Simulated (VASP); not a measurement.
# Rb3Zn2 in VASP: a series of runs

Rb3Zn2 is run at these levels: PBE; tasks: single point.

Program: VASP 6.6.1. These are calculated values, not measurements. Logs are shortened: lines on timing, memory, paths and dates and some standing lists are left out, and cuts for length are marked.

## (1) The cell of the first run

The typed cell holds 5 atoms: a = 6.267 Å, b = 6.267 Å, c = 6.267 Å, α = 80.59°, β = 80.59°, γ = 80.59°.

The cell was generated, and may not be a known phase.

## (2) Single point, PBE

INCAR

```
SYSTEM = Rb3Zn2
PREC = Accurate ; ENCUT = 500
EDIFF = 1E-6 ; ISMEAR = 0
SIGMA = 0.2 ; LREAL = .False.
LASPH = .True. ; NELM = 120
ALGO = Normal ; ISIF = 2
LWAVE = .False. ; LCHARG = .False.
GGA = PE ; NBANDS = 34
GGA_COMPAT = .False.
```

KPOINTS

```
regular mesh
0
Gamma
  3 3 3
  0 0 0
```

POSCAR

```
Rb3Zn2
1.0
    4.0532258679      2.3401310459      4.1684289492
   -4.0532258679      2.3401310459      4.1684289492
    0.0000000000     -4.6802620919      4.1684289492
Rb Zn
3 2
Direct
    0.2742511786      1.1464402929      0.7103194753
    0.7103194753      0.2742511786      1.1464402929
    1.1464402929      0.7103194753      0.2742511786
    0.8123070464      0.8123070464      0.8123070464
    0.6084152268      0.6084152268      0.6084152268
```

Potentials or basis: VASP PAW PBE potentials, release 64 (Rb_sv, Zn).

Command:

```console
cat potpaw_PBE.64/Rb_sv/POTCAR potpaw_PBE.64/Zn/POTCAR > POTCAR
mpirun -np 1 vasp_std > vasp.out
```

OUTCAR:

```text
SYSTEM = Rb3Zn2
   PREC = Accurate
   ENCUT = 500
   EDIFF = 1E-6
   ISMEAR = 0
   LREAL = .False.
   LASPH = .True.
   NELM = 120
   ISIF = 2
   GGA = PE

 ion  position               nearest neighbor table
   1  0.274  0.146  0.710-   4 3.76   5 3.76   5 3.76   4 3.76   3 4.15   2 4.15   2 4.15   3 4.15
                             3 4.41   2 4.41   2 5.28   3 5.28
   2  0.710  0.274  0.146-   4 3.76   5 3.76   5 3.76   4 3.76   3 4.15   1 4.15   3 4.15   1 4.15
                             3 4.41   1 4.41   3 5.28   1 5.28
   3  0.146  0.710  0.274-   4 3.76   5 3.76   5 3.76   4 3.76   2 4.15   1 4.15   2 4.15   1 4.15
                             2 4.41   1 4.41   2 5.28   1 5.28
   4  0.812  0.812  0.812-   5 2.55   1 3.76   2 3.76   3 3.76   1 3.76   2 3.76   3 3.76
   5  0.608  0.608  0.608-   4 2.55   1 3.76   3 3.76   2 3.76   1 3.76   3 3.76   2 3.76

  LATTYP: Found a trigonal (rhomboedric) cell.
 ALAT       =     6.2674279535
 COS(alpha) =     0.1635251139

  Lattice vectors:

 A1 = (   4.0532258679,   2.3401310459,   4.1684289492)
 A2 = (  -4.0532258679,   2.3401310459,   4.1684289492)
 A3 = (   0.0000000000,  -4.6802620919,   4.1684289492)

Analysis of symmetry for initial positions (statically):
=====================================================================
 Subroutine PRICEL returns:
 Original cell was already a primitive cell.

 Routine SETGRP: Setting up the symmetry group for a
 trigonal (rhombohedral) supercell.

 Subroutine GETGRP returns: Found  3 space group operations
 (whereof  3 operations were pure point group operations)
 out of a pool of 12 trial point group operations.

The static configuration has the point symmetry C_3 .

Analysis of symmetry for dynamics (positions and initial velocities):
=====================================================================
 Subroutine PRICEL returns:
 Original cell was already a primitive cell.

 Routine SETGRP: Setting up the symmetry group for a
 trigonal (rhombohedral) supercell.

 Subroutine GETGRP returns: Found  3 space group operations
 (whereof  3 operations were pure point group operations)
 out of a pool of 12 trial point group operations.

The dynamic configuration has the point symmetry C_3 .

 Subroutine INISYM returns: Found  3 space group operations
 (whereof  3 operations are pure point group operations),
 and found     1 'primitive' translations

----------------------------------------------------------------------------------------

                                     Primitive cell

  volume of cell :     237.2273

  direct lattice vectors                    reciprocal lattice vectors
     4.053225868  2.340131046  4.168428949     0.123358534  0.071221083  0.079966178
    -4.053225868  2.340131046  4.168428949    -0.123358534  0.071221083  0.079966178
     0.000000000 -4.680262092  4.168428949     0.000000000 -0.142442165  0.079966178

  length of vectors
     6.267427954  6.267427954  6.267427954     0.163353482  0.163353482  0.163353482

  position of ions in fractional coordinates (direct lattice)
     0.274251179  0.146440293  0.710319475
     0.710319475  0.274251179  0.146440293
     0.146440293  0.710319475  0.274251179
     0.812307046  0.812307046  0.812307046
     0.608415227  0.608415227  0.608415227

  ion indices of the primitive-cell ions
   primitive index   ion index
                 1           1
                 2           2
                 3           3
                 4           4
                 5           5

----------------------------------------------------------------------------------------

 KPOINTS: regular mesh

Automatic generation of k-mesh.
 Grid dimensions read from file:
 generate k-points for:    3    3    3

 Generating k-lattice:

  Cartesian coordinates                     Fractional coordinates (reciprocal lattice)
     0.041119511  0.023740361  0.026655393     0.333333333  0.000000000  0.000000000
    -0.041119511  0.023740361  0.026655393     0.000000000  0.333333333  0.000000000
     0.000000000 -0.047480722  0.026655393     0.000000000  0.000000000  0.333333333

  Length of vectors
     0.054451161  0.054451161  0.054451161

  Shift w.r.t. Gamma in fractional coordinates (k-lattice)
     0.000000000  0.000000000  0.000000000

 Subroutine IBZKPT returns following result:
 ===========================================

 Found      6 irreducible k-points:

 Following reciprocal coordinates:
            Coordinates               Weight
  0.000000  0.000000  0.000000      1.000000
  0.333333  0.000000  0.000000      6.000000
  0.333333  0.333333  0.000000      6.000000
 -0.333333  0.333333  0.000000      6.000000
  0.333333  0.333333  0.333333      2.000000
 -0.333333  0.333333  0.333333      6.000000
   k-points           NKPTS =      6   k-points in BZ     NKDIM =      6   number of bands    NBANDS=     34
   number of dos      NEDOS =    301   number of ions     NIONS =      5
   total plane-waves  NPLWV = 110592
   dimension x,y,z NGX =    48 NGY =   48 NGZ =   48
   dimension x,y,z NGXF=    96 NGYF=   96 NGZF=   96
   ions per type =               3   2
   NGX,Y,Z   is equivalent  to a cutoff of  12.73, 12.73, 12.73 a.u.
   NGXF,Y,Z  is equivalent  to a cutoff of  25.46, 25.46, 25.46 a.u.
 SYSTEM =  Rb3Zn2
   PREC   = accura    normal or accurate (medium, high low for compatibility)
   ISTART =      0    job   : 0-new  1-cont  2-samecut
   ICHARG =      2    charge: 1-file 2-atom 10-const
   ISPIN  =      1    spin polarized calculation?
   LNONCOLLINEAR =      F non collinear calculations
   LSORBIT =      F    spin-orbit coupling
   LASPH  =      T    aspherical Exc in radial PAW
   ENCUT  =  500.0 eV  36.75 Ry    6.06 a.u.  11.43 11.43 11.43*2*pi/ulx,y,z
   NELM   =    120;   NELMIN=  2; NELMDL= -5     # of ELM steps
   EDIFF  = 0.1E-05   stopping-criterion for ELM
   LREAL  =      F    real-space projection
   EDIFFG = 0.1E-04   stopping-criterion for IOM
   NSW    =      0    number of steps for IOM
   IBRION =     -1    ionic relax: 0-MD 1-quasi-New 2-CG
   NFREE  =      0    steps in history (QN), initial steepest desc. (CG)
   ISIF   =      2    stress and relaxation
   ISYM   =      2    0-nonsym 1-usesym 2-fastsym
   POTIM  = 0.5000    time-step for ionic-motion
   TEBEG  =    0.0;   TEEND  =   0.0 temperature during run
   PSTRESS=    0.0 pullay stress
   NELECT =      51.0000    total number of electrons
   NUPDOWN=      -1.0000    fix difference up-down
   EMIN   =  10.00;   EMAX   =-10.00  energy-range for DOS
   EFERMI =   0.00;   METHOD = LEGACY
   ISMEAR =     0;   SIGMA  =   0.20  broadening in eV -4-tet -1-fermi 0-gaus
   EFERMI_NEDOS =   21; number of points for ismear=-14 and -15
   IALGO  =     38    algorithm
   IMIX   =      4    mixing-type and parameters
     AMIX     =   0.40;   BMIX     =  1.00
     AMIX_MAG =   1.60;   BMIX_MAG =  1.00
  volume/ion in A,a.u.               =      47.45       320.18
  Fermi-wavevector in a.u.,A,eV,Ry     =   0.980716  1.853285 13.086141  0.961804
  Thomas-Fermi vector in A             =   2.111668
   LORBIT       =      0    0 simple, 1 ext, 2 COOP (PROOUT), +10 PAW based schemes
   GGA     = PE    functional components
   LHFCALC =     F    Hartree Fock is set to
   AEXX    =    0.0000 exact exchange contribution
   IVDW    =     0    specifies the selected vdW correction
   LEPSILON=     F    determine dielectric tensor
   LRPA    =     F    only Hartree local field effects (RPA)
 non-spin polarized calculation
 Gauss-broadening in eV      SIGMA  =   0.20
  energy-cutoff  :      500.00
  volume of cell :      237.23
 maximum number of plane-waves:      6037
 NGX is ok and might be reduce to    48
   NGX = 23   NGY = 23   NGZ = 23

 number of electron      50.9999992 magnetization

 Free energy of the ion-electron system (eV)
  ---------------------------------------------------
  ext. energy  EPLUGINS =         0.00000000
  ---------------------------------------------------
  free energy    TOTEN  =        -4.10345685 eV

  energy without entropy =       -4.03351268  energy(sigma->0) =       -4.06848476

 E-fermi :   0.7644     XC(G=0):  -6.9815

 val. band max:        0.7307160912   @ k =   0.3333   0.3333   0.3333
 cond. band min:       0.8185203934   @ k =   0.3333   0.3333   0.3333
 fundamental gap:      0.0878043022
 Fermi energy:         0.7643696053

 k-point     1 :       0.0000    0.0000    0.0000
  band No.  band energies     occupation
      1     -27.8402      2.00000
      2     -27.8073      2.00000
      3     -27.8073      2.00000
      4     -12.2194      2.00000
      5     -12.0377      2.00000
      6     -12.0377      2.00000
[... 26 lines left out ...]
     33       3.5043      0.00000
     34       4.4667      0.00000

 k-point     2 :       0.3333    0.0000    0.0000
  band No.  band energies     occupation
      1     -27.8333      2.00000
      2     -27.8148      2.00000
      3     -27.8067      2.00000
      4     -12.1664      2.00000
      5     -12.0408      2.00000
      6     -11.9885      2.00000
[... 26 lines left out ...]
     33       3.7743      0.00000
     34       3.9890      0.00000

 k-point     3 :       0.3333    0.3333    0.0000
  band No.  band energies     occupation
      1     -27.8307      2.00000
      2     -27.8151      2.00000
      3     -27.8089      2.00000
      4     -12.1792      2.00000
      5     -12.0339      2.00000
      6     -11.9812      2.00000
[... 26 lines left out ...]
     33       3.8888      0.00000
     34       4.0845      0.00000

 k-point     4 :      -0.3333    0.3333    0.0000
  band No.  band energies     occupation
      1     -27.8253      2.00000
      2     -27.8204      2.00000
      3     -27.8090      2.00000
      4     -12.1048      2.00000
      5     -12.0866      2.00000
      6     -11.9851      2.00000
[... 26 lines left out ...]
     33       3.9777      0.00000
     34       4.0266      0.00000

 k-point     5 :       0.3333    0.3333    0.3333
  band No.  band energies     occupation
      1     -27.8335      2.00000
      2     -27.8133      2.00000
      3     -27.8077      2.00000
      4     -12.2409      2.00000
      5     -12.0305      2.00000
      6     -12.0202      2.00000
[... 26 lines left out ...]
     33       3.8923      0.00000
     34       4.9011      0.00000

 k-point     6 :      -0.3333    0.3333    0.3333
  band No.  band energies     occupation
      1     -27.8270      2.00000
      2     -27.8171      2.00000
      3     -27.8103      2.00000
      4     -12.1914      2.00000
      5     -12.0300      2.00000
      6     -12.0134      2.00000
[... 26 lines left out ...]
     33       3.9623      0.00000
     34       4.2240      0.00000

------------------------ aborting loop because EDIFF is reached ----------------------------------------

  FORCE on cell =-STRESS in cart. coord.  units (eV):
  Direction    XX          YY          ZZ          XY          YZ          ZX
  --------------------------------------------------------------------------------------
  -------------------------------------------------------------------------------------
  Total        1.1789456      1.1789456      0.3582601      0.0000000     -0.0000000      0.0000000
  in kB        7.9623213      7.9623213      2.4196044      0.0000001     -0.0000000      0.0000000
  external PRESSURE =       6.1147490 kB  Pullay stress =       0.0000000 kB

 VOLUME and BASIS-vectors are now :
 -----------------------------------------------------------------------------
  energy-cutoff  :      500.00
  volume of cell :      237.23
      direct lattice vectors                 reciprocal lattice vectors
     4.053225868  2.340131046  4.168428949     0.123358534  0.071221083  0.079966178
    -4.053225868  2.340131046  4.168428949    -0.123358534  0.071221083  0.079966178
     0.000000000 -4.680262092  4.168428949     0.000000000 -0.142442165  0.079966178

 POSITION                                       TOTAL-FORCE (eV/Angst)
 -----------------------------------------------------------------------------------
      0.51805     -2.34001      4.71454        -0.000389     -0.000176      0.000110
      1.76748      1.61865      4.71454         0.000347     -0.000249      0.000110
     -2.28553      0.72136      4.71454         0.000042      0.000425      0.000110
      0.00000     -0.00000     10.15813        -0.000000      0.000000     -0.004938
      0.00000     -0.00000      7.60841        -0.000000     -0.000000      0.004607
 -----------------------------------------------------------------------------------
    total drift:                                0.000000     -0.000001     -0.000001

  FREE ENERGIE OF THE ION-ELECTRON SYSTEM (eV)
  ---------------------------------------------------
  free  energy   TOTEN  =        -4.1034568472 eV

  energy  without entropy=       -4.0335126775  energy(sigma->0) =       -4.06848476
```

Wall time 59 s (1 thread of Intel Xeon (Emerald Rapids), shared host); peak memory 0.32 GiB.

Results:

| Item | Value |
| --- | --- |
| Free energy | -4.1035 eV |
| Pressure | 0.6 GPa |
| Largest force | 0.005 eV/Å |
| Band gap on the k mesh | zero (an odd number of electrons rules out a gap without spin polarisation) |

Forces on the atoms (eV/Å):
```
Rb   0.000  0.000  0.000
Rb   0.000  0.000  0.000
Rb   0.000  0.000  0.000
Zn   0.000  0.000 -0.005
Zn   0.000  0.000  0.005
```

(Continued in part 2 of 2.)

The gap in the log of VASP goes by the Fermi energy; the results here count the filled bands.